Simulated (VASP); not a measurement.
# Fe (P6_3/mmc) in VASP: further runs, part 2 of 3

VASP 6.6.1. The steps go on from the part before.

## (3) Relaxation of cell and atoms, PBE

Contents of INCAR:

```
PREC = Accurate
ENCUT = 600
EDIFF = 1E-6
ISMEAR = 0
SIGMA = 0.1
LREAL = False
LASPH = True
NELM = 60
ALGO = Normal
ISIF = 3
LWAVE = False
LCHARG = False
GGA = PE
IBRION = 2
NSW = 100
EDIFFG = -0.005
```

Contents of KPOINTS:

```
Automatic mesh
0
Gamma
  18 18 12
```

Contents of POSCAR:

```
Fe
1.0
    2.4579232441      0.0000000000      0.0000000000
   -1.2289616221      2.1286239700      0.0000000000
    0.0000000000      0.0000000000      3.8931158110
Fe
2
Direct
    0.3333333333      0.6666666667      0.2500000000
    0.6666666667      0.3333333333      0.7500000000
```

Potentials or basis: VASP PAW PBE potentials, release 64 (Fe).

Started as:

```sh
$ cat potpaw_PBE.64/Fe/POTCAR > POTCAR
$ mpirun -np 1 vasp_std > vasp.out
```

OUTCAR:

```text
PREC = Accurate
   ENCUT = 600
   EDIFF = 1E-6
   ISMEAR = 0
   LREAL = False
   LASPH = True
   NELM = 60
   ISIF = 3
   GGA = PE
   IBRION = 2
   NSW = 100
   EDIFFG = -0.005

 ion  position               nearest neighbor table
   1  0.333  0.667  0.250-   2 2.41   2 2.41   2 2.41   2 2.41   2 2.41   2 2.41
   2  0.667  0.333  0.750-   1 2.41   1 2.41   1 2.41   1 2.41   1 2.41   1 2.41

  LATTYP: Found a hexagonal cell.
 ALAT       =     2.4579232441
 C/A-ratio  =     1.5839045505

  Lattice vectors:

 A1 = (   2.4579232441,   0.0000000000,   0.0000000000)
 A2 = (  -1.2289616221,   2.1286239700,   0.0000000000)
 A3 = (   0.0000000000,   0.0000000000,   3.8931158110)

Analysis of symmetry for initial positions (statically):
=====================================================================
 Subroutine PRICEL returns:
 Original cell was already a primitive cell.

 Routine SETGRP: Setting up the symmetry group for a
 hexagonal supercell.

 Subroutine GETGRP returns: Found 24 space group operations
 (whereof 12 operations were pure point group operations)
 out of a pool of 24 trial point group operations.

The static configuration has the point symmetry D_3d.
 The point group associated with its full space group is D_6h.

Analysis of symmetry for dynamics (positions and initial velocities):
=====================================================================
[... 308 lines left out ...]
  ---------------------------------------------------
  ext. energy  EPLUGINS =         0.00000000
  ---------------------------------------------------
  free energy    TOTEN  =       -16.31183802 eV

  energy without entropy =      -16.29813023  energy(sigma->0) =      -16.30498413

 E-fermi :   6.9133     XC(G=0): -13.8023

 val. band max:        6.8974404589   @ k =   0.1111   0.0556   0.3333
 cond. band min:       6.9132774113   @ k =   0.4444   0.1111   0.4167
 fundamental gap:      0.0158369524
 Fermi energy:         6.9132681322

 k-point     1 :       0.0000    0.0000    0.0000
  band No.  band energies     occupation
      1      -1.9991      2.00000
      2       1.9853      2.00000
      3       5.2697      2.00000
      4       5.2697      2.00000
      5       5.3979      2.00000
      6       5.7357      2.00000
      7       5.7357      2.00000
      8       6.0757      2.00000
      9       6.0757      2.00000
     10       7.4683      0.00000
     11       7.6324      0.00000
     12       7.6324      0.00000
[... 331 lines left out ...]
 k-point    24 :       0.3889    0.1111    0.0000
  band No.  band energies     occupation
      1       2.5086      2.00000
      2       2.7287      2.00000
      3       2.8613      2.00000
      4       4.4580      2.00000
      5       4.9080      2.00000
      6       5.3732      2.00000
      7       5.8454      2.00000
      8       7.5913      0.00000
      9       7.7787      0.00000
     10       7.9213      0.00000
     11       9.4267      0.00000
     12      12.9556      0.00000

 [... further k-points ...]

------------------------ aborting loop because EDIFF is reached ----------------------------------------

  FORCE on cell =-STRESS in cart. coord.  units (eV):
  Direction    XX          YY          ZZ          XY          YZ          ZX
  --------------------------------------------------------------------------------------
  -------------------------------------------------------------------------------------
  Total        0.0012045      0.0012045      0.0071423     -0.0000000      0.0000000      0.0000000
  in kB        0.0948537      0.0948537      0.5624546     -0.0000000      0.0000000      0.0000000
  external PRESSURE =       0.2507207 kB  Pullay stress =       0.0000000 kB
[... 17 lines left out ...]
  FREE ENERGIE OF THE ION-ELECTRON SYSTEM (eV)
  ---------------------------------------------------
  free  energy   TOTEN  =       -16.3118380223 eV

  energy  without entropy=      -16.2981302320  energy(sigma->0) =      -16.30498413

 reached required accuracy - stopping structural energy minimisation
```

OSZICAR:

```text
N       E                     dE             d eps       ncg     rms          rms(c)
DAV:   1     0.905971060935E+02    0.90597E+02   -0.82088E+03  6232   0.199E+03
DAV:   2    -0.157660857130E+02   -0.10636E+03   -0.98005E+02  6364   0.313E+02
DAV:   3    -0.194267362221E+02   -0.36607E+01   -0.31734E+01  6644   0.794E+01
[... 32 lines left out ...]
       N       E                     dE             d eps       ncg     rms          rms(c)
DAV:   1    -0.163118564632E+02   -0.23065E-04   -0.57334E-04  6392   0.375E-01    0.340E-02
DAV:   2    -0.163118408486E+02    0.15615E-04   -0.84765E-05  6460   0.190E-01    0.102E-02
DAV:   3    -0.163118385520E+02    0.22966E-05   -0.65462E-06  6156   0.533E-02    0.513E-03
DAV:   4    -0.163118380223E+02    0.52964E-06   -0.40958E-07  3108   0.684E-03
   5 F= -.16311838E+02 E0= -.16304984E+02  d E =-.993310E-05
```

CONTCAR:

```text
Fe
   1.00000000000000
     2.4585316617969957   -0.0000000000000143   -0.0000000000000000
    -1.2292658309485223    2.1291508751817600   -0.0000000000000000
     0.0000000000000000    0.0000000000000000    3.8866618724414410
  Fe
     2
Direct
     0.3333333332999970    0.6666666667000030    0.2500000000000000
     0.6666666667000030    0.3333333332999970    0.7500000000000000

  0.00000000E+00  0.00000000E+00  0.00000000E+00
  0.00000000E+00  0.00000000E+00  0.00000000E+00
```

Wall time 3 min (1 thread of Intel Xeon Platinum 8259CL at 2.50GHz (Skylake/Cascade Lake), shared host); peak memory 0.2 GiB.

What came out:

```
Free energy                            : -16.3118 eV
Relaxed volume                         : 10.17 Å³/atom
Relaxed cell                           : a = 2.459 Å, b = 2.459 Å, c = 3.887 Å, α = 90.00°, β = 90.00°, γ = 120.00°
Space group after relaxing (to 0.05 Å) : P6_3/mmc (No. 194)
Energy gained by relaxing              : 0.0 meV/atom
Ionic steps                            : 5
Pressure after relaxing                : 0.0 GPa
Band gap on the k mesh                 : zero (band 8 reaches 7.84 eV, above the bottom of band 9 at 5.91 eV)
```

Final structure:
```cif
data_structure
_symmetry_space_group_name_H-M 'P 1'
_symmetry_Int_Tables_number 1
_cell_length_a 2.4585
_cell_length_b 2.4585
_cell_length_c 3.8867
_cell_angle_alpha 90.000
_cell_angle_beta 90.000
_cell_angle_gamma 120.000
_cell_volume 20.35
loop_
_atom_site_label
_atom_site_type_symbol
_atom_site_fract_x
_atom_site_fract_y
_atom_site_fract_z
_atom_site_occupancy
Fe1 Fe 0.33333 0.66667 0.25000 1
Fe2 Fe 0.66667 0.33333 0.75000 1
```

Levels at points of the mesh, in eV from the Fermi level:
```tsv
k point	band 6	band 7	band 8	band 9	band 10	band 11
(0.00, 0.00, 0.00)	-1.18	-1.18	-0.84	-0.84	0.56	0.72
(0.50, 0.00, 0.00)	-1.51	-1.06	0.82	1.05	1.08	2.69
(0.00, 0.00, 0.50)	-1.76	-1.76	-1.76	0.33	0.33	0.33
(0.50, 0.00, 0.50)	-0.64	0.12	0.12	0.96	0.96	2.50
```

Caveat: the run has no spin polarisation. Spin polarisation is off, so any magnetic state and its effect on volume and gap are missing.

## (4) Single point, PBE (volume scaled by 0.88, then relaxed in part)

Contents of INCAR:

```
PREC = Accurate
ENCUT = 520
EDIFF = 1E-7
ISMEAR = 0
SIGMA = 0.1
LREAL = F
LASPH = T
NELM = 80
ALGO = Normal
ISIF = 2
LWAVE = F
LCHARG = T
GGA = PE
LELF = T
LVHAR = T
NBANDS = 15
```

Contents of KPOINTS:

```
Automatic mesh
0
Gamma
  21 21 12
```

Contents of POSCAR:

```
Fe
1.0
    2.3556635941      0.0000000000      0.0000000000
   -1.1778317970      2.0400645153      0.0000000000
    0.0000000000      0.0000000000      3.7350420453
Fe
2
Direct
    0.3333333333      0.6666666667      0.2500000000
    0.6666666667      0.3333333333      0.7500000000
```

Potentials or basis: VASP PAW PBE potentials, release 64 (Fe).

Started as:

```sh
$ cat potpaw_PBE.64/Fe/POTCAR > POTCAR
$ mpirun -np 1 vasp_std > vasp.out
```

OUTCAR:

```text
PREC = Accurate
   ENCUT = 520
   EDIFF = 1E-7
   ISMEAR = 0
   LREAL = F
   LASPH = T
   NELM = 80
   ISIF = 2
   GGA = PE

 ion  position               nearest neighbor table
   1  0.333  0.667  0.250-   2 2.31   2 2.31   2 2.31   2 2.31   2 2.31   2 2.31
   2  0.667  0.333  0.750-   1 2.31   1 2.31   1 2.31   1 2.31   1 2.31   1 2.31

  LATTYP: Found a hexagonal cell.
 ALAT       =     2.3556635941
 C/A-ratio  =     1.5855583347

  Lattice vectors:

 A1 = (   2.3556635941,   0.0000000000,   0.0000000000)
 A2 = (  -1.1778317970,   2.0400645153,   0.0000000000)
 A3 = (   0.0000000000,   0.0000000000,   3.7350420453)

Analysis of symmetry for initial positions (statically):
=====================================================================
 Subroutine PRICEL returns:
 Original cell was already a primitive cell.

 Routine SETGRP: Setting up the symmetry group for a
 hexagonal supercell.

 Subroutine GETGRP returns: Found 24 space group operations
 (whereof 12 operations were pure point group operations)
 out of a pool of 24 trial point group operations.

The static configuration has the point symmetry D_3d.
 The point group associated with its full space group is D_6h.

Analysis of symmetry for dynamics (positions and initial velocities):
=====================================================================
 Subroutine PRICEL returns:
 Original cell was already a primitive cell.

 Routine SETGRP: Setting up the symmetry group for a
 hexagonal supercell.

 Subroutine GETGRP returns: Found 24 space group operations
 (whereof 12 operations were pure point group operations)
 out of a pool of 24 trial point group operations.

The dynamic configuration has the point symmetry D_3d.
 The point group associated with its full space group is D_6h.

 Subroutine INISYM returns: Found 24 space group operations
 (whereof 12 operations are pure point group operations),
 and found     1 'primitive' translations

----------------------------------------------------------------------------------------

                                     Primitive cell

  volume of cell :      17.9495

  direct lattice vectors                    reciprocal lattice vectors
     2.355663594  0.000000000  0.000000000     0.424508832  0.245090288  0.000000000
    -1.177831797  2.040064515  0.000000000     0.000000000  0.490180576  0.000000000
     0.000000000  0.000000000  3.735042045     0.000000000  0.000000000  0.267734603

  length of vectors
     2.355663594  2.355663594  3.735042045     0.490180576  0.490180576  0.267734603

  position of ions in fractional coordinates (direct lattice)
     0.333333333  0.666666667  0.250000000
     0.666666667  0.333333333  0.750000000

  ion indices of the primitive-cell ions
   primitive index   ion index
                 1           1
                 2           2

----------------------------------------------------------------------------------------

 KPOINTS: Automatic mesh

Automatic generation of k-mesh.
 Grid dimensions read from file:
 generate k-points for:   21   21   12

 Generating k-lattice:

  Cartesian coordinates                     Fractional coordinates (reciprocal lattice)
     0.020214706  0.011670966  0.000000000     0.047619048 -0.000000000  0.000000000
     0.000000000  0.023341932  0.000000000     0.000000000  0.047619048  0.000000000
     0.000000000  0.000000000  0.022311217     0.000000000  0.000000000  0.083333333
[... 43 lines left out ...]
   dimension x,y,z NGXF=    36 NGYF=   36 NGZF=   56
   ions per type =               2
   NGX,Y,Z   is equivalent  to a cutoff of  12.70, 12.70, 12.46 a.u.
   NGXF,Y,Z  is equivalent  to a cutoff of  25.41, 25.41, 24.93 a.u.
 SYSTEM =  unknown system
   PREC   = accura    normal or accurate (medium, high low for compatibility)
   ISTART =      0    job   : 0-new  1-cont  2-samecut
   ICHARG =      2    charge: 1-file 2-atom 10-const
   ISPIN  =      1    spin polarized calculation?
   LNONCOLLINEAR =      F non collinear calculations
   LSORBIT =      F    spin-orbit coupling
   LASPH  =      T    aspherical Exc in radial PAW
   ENCUT  =  520.0 eV  38.22 Ry    6.18 a.u.   4.38  4.38  6.94*2*pi/ulx,y,z
   NELM   =     80;   NELMIN=  2; NELMDL= -5     # of ELM steps
   EDIFF  = 0.1E-06   stopping-criterion for ELM
   LREAL  =      F    real-space projection
   EDIFFG = 0.1E-05   stopping-criterion for IOM
   NSW    =      0    number of steps for IOM
   IBRION =     -1    ionic relax: 0-MD 1-quasi-New 2-CG
   NFREE  =      0    steps in history (QN), initial steepest desc. (CG)
   ISIF   =      2    stress and relaxation
   ISYM   =      2    0-nonsym 1-usesym 2-fastsym
   POTIM  = 0.5000    time-step for ionic-motion
   TEBEG  =    0.0;   TEEND  =   0.0 temperature during run
   PSTRESS=    0.0 pullay stress
   NELECT =      16.0000    total number of electrons
   NUPDOWN=      -1.0000    fix difference up-down
   EMIN   =  10.00;   EMAX   =-10.00  energy-range for DOS
   EFERMI =   0.00;   METHOD = LEGACY
   ISMEAR =     0;   SIGMA  =   0.10  broadening in eV -4-tet -1-fermi 0-gaus
   EFERMI_NEDOS =   21; number of points for ismear=-14 and -15
   IALGO  =     38    algorithm
   IMIX   =      4    mixing-type and parameters
     AMIX     =   0.40;   BMIX     =  1.00
     AMIX_MAG =   1.60;   BMIX_MAG =  1.00
  volume/ion in A,a.u.               =       8.97        60.56
  Fermi-wavevector in a.u.,A,eV,Ry     =   1.575544  2.977347 33.774281  2.482340
  Thomas-Fermi vector in A             =   2.676512
   LORBIT       =      0    0 simple, 1 ext, 2 COOP (PROOUT), +10 PAW based schemes
   GGA     = PE    functional components
   LHFCALC =     F    Hartree Fock is set to
   AEXX    =    0.0000 exact exchange contribution
   IVDW    =     0    specifies the selected vdW correction
   LEPSILON=     F    determine dielectric tensor
   LRPA    =     F    only Hartree local field effects (RPA)
 non-spin polarized calculation
 Gauss-broadening in eV      SIGMA  =   0.10
  energy-cutoff  :      520.00
  volume of cell :       17.95
 maximum number of plane-waves:       500
 NGX is ok and might be reduce to    18
   NGX =  9   NGY =  9   NGZ = 13

 number of electron      16.0000001 magnetization

 Free energy of the ion-electron system (eV)
  ---------------------------------------------------
  ext. energy  EPLUGINS =         0.00000000
  ---------------------------------------------------
  free energy    TOTEN  =       -15.98998996 eV

  energy without entropy =      -15.97797087  energy(sigma->0) =      -15.98398041

 E-fermi :   8.4449     XC(G=0): -14.5515

 val. band max:        8.4448796195   @ k =   0.2381   0.0476   0.0833
 cond. band min:       8.4508465712   @ k =   0.1905   0.0952   0.0833
 fundamental gap:      0.0059669517
 Fermi energy:         8.4449390206

 k-point     1 :       0.0000    0.0000    0.0000
  band No.  band energies     occupation
      1      -1.2088      2.00000
      2       2.6961      2.00000
      3       6.4517      2.00000
      4       6.4517      2.00000
      5       6.5903      2.00000
      6       7.0149      2.00000
      7       7.0149      2.00000
      8       7.4479      2.00000
      9       7.4479      2.00000
     10       9.0274      0.00000
     11       9.2976      0.00000
     12       9.2976      0.00000
     13      18.5632      0.00000
     14      31.4095      0.00000
[... 401 lines left out ...]
      2       3.8409      2.00000
      3       4.9727      2.00000
      4       5.0829      2.00000
      5       6.4895      2.00000
      6       6.5735      2.00000
      7       7.2482      2.00000
      8       7.6808      2.00000
      9       7.9594      2.00000
     10       8.4771      0.64972
     11       9.5528      0.00000
     12      15.1962      0.00000
     13      18.6953      0.00000
     14      24.5821      0.00000
     15      27.2011      0.00000

 [... further k-points ...]

------------------------ aborting loop because EDIFF is reached ----------------------------------------

  FORCE on cell =-STRESS in cart. coord.  units (eV):
  Direction    XX          YY          ZZ          XY          YZ          ZX
  --------------------------------------------------------------------------------------
  -------------------------------------------------------------------------------------
  Total        5.4442556      5.4442556      5.4206248      0.0000000      0.0000000      0.0000000
  in kB      485.9554065    485.9554065    483.8461215      0.0000000      0.0000000      0.0000000
  external PRESSURE =     485.2523115 kB  Pullay stress =       0.0000000 kB

 VOLUME and BASIS-vectors are now :
 -----------------------------------------------------------------------------
  energy-cutoff  :      520.00
  volume of cell :       17.95
      direct lattice vectors                 reciprocal lattice vectors
     2.355663594  0.000000000  0.000000000     0.424508832  0.245090288  0.000000000
    -1.177831797  2.040064515  0.000000000     0.000000000  0.490180576  0.000000000
     0.000000000  0.000000000  3.735042045     0.000000000  0.000000000  0.267734603

 POSITION                                       TOTAL-FORCE (eV/Angst)
 -----------------------------------------------------------------------------------
     -0.00000      1.36004      0.93376        -0.000000      0.000000      0.000000
      1.17783      0.68002      2.80128         0.000000     -0.000000      0.000000
 -----------------------------------------------------------------------------------
    total drift:                                0.000000     -0.000000     -0.000000

  FREE ENERGIE OF THE ION-ELECTRON SYSTEM (eV)
  ---------------------------------------------------
  free  energy   TOTEN  =       -15.9899899581 eV

  energy  without entropy=      -15.9779708677  energy(sigma->0) =      -15.98398041
```

OSZICAR:

```text
N       E                     dE             d eps       ncg     rms          rms(c)
DAV:   1     0.763119567196E+02    0.76312E+02   -0.72715E+03 10384   0.149E+03
DAV:   2    -0.168789822735E+02   -0.93191E+02   -0.83107E+02 10080   0.248E+02
DAV:   3    -0.188711589947E+02   -0.19922E+01   -0.19151E+01 12187   0.519E+01
DAV:   4    -0.188831369598E+02   -0.11978E-01   -0.11976E-01 11991   0.348E+00
DAV:   5    -0.188832878154E+02   -0.15086E-03   -0.15085E-03 12278   0.388E-01    0.199E+01
DAV:   6    -0.161434744129E+02    0.27398E+01   -0.91761E+00 11368   0.673E+01    0.133E+00
DAV:   7    -0.160345392517E+02    0.10894E+00   -0.41846E-01 12474   0.123E+01    0.142E+00
DAV:   8    -0.159982247012E+02    0.36315E-01   -0.37799E-03 15619   0.896E-01    0.562E-01
DAV:   9    -0.159900239421E+02    0.82008E-02   -0.17484E-03 14047   0.477E-01    0.691E-02
DAV:  10    -0.159899902346E+02    0.33708E-04   -0.10162E-04 13048   0.165E-01    0.219E-02
DAV:  11    -0.159899878575E+02    0.23771E-05   -0.53009E-06 13112   0.506E-02    0.571E-03
DAV:  12    -0.159899894085E+02   -0.15510E-05   -0.17982E-07  9686   0.557E-03    0.199E-03
DAV:  13    -0.159899899406E+02   -0.53210E-06   -0.14890E-08  6174   0.242E-03    0.914E-05
DAV:  14    -0.159899899581E+02   -0.17553E-07   -0.35436E-09  5775   0.817E-04
   1 F= -.15989990E+02 E0= -.15983980E+02  d E =-.120191E-01
```

stdout:

```text
POSCAR found type information on POSCAR Fe
 POSCAR found :  1 types and       2 ions
 scaLAPACK will be used
 LDA part: xc-table for (Slater+PW92), standard interpolation
 POSCAR, INCAR and KPOINTS ok, starting setup
 FFT: planning ... GRIDC
 FFT: planning ... GRID_SOFT
 FFT: planning ... GRID
 WAVECAR not read
 entering main loop
```

Wall time 45 s (1 thread of Intel Xeon 6975P-C (Granite Rapids), shared host); peak memory 0.19 GiB.

What came out:

| Item | Value |
| --- | --- |
| Free energy | -15.9900 eV |
| Pressure | 48.5 GPa |
| Band gap on the k mesh | zero (band 8 reaches 9.54 eV, above the bottom of band 9 at 7.28 eV) |

Levels at points of the mesh, in eV from the Fermi level:
```csv
k point,band 5,band 6,band 7,band 8,band 9,band 10,band 11,band 12
"(0.00, 0.00, 0.00)",-1.85,-1.43,-1.43,-1.00,-1.00,0.58,0.85,0.85
"(0.00, 0.00, 0.50)",-2.12,-2.12,-2.12,-2.12,0.39,0.39,0.39,0.39
```

Caveat: the cell differs from its parent crystal (volume scaled by 0.88, then relaxed in part); the run has no spin polarisation. Spin polarisation is off, so any magnetic state and its effect on volume and gap are missing.

[end of part 2 of 3]
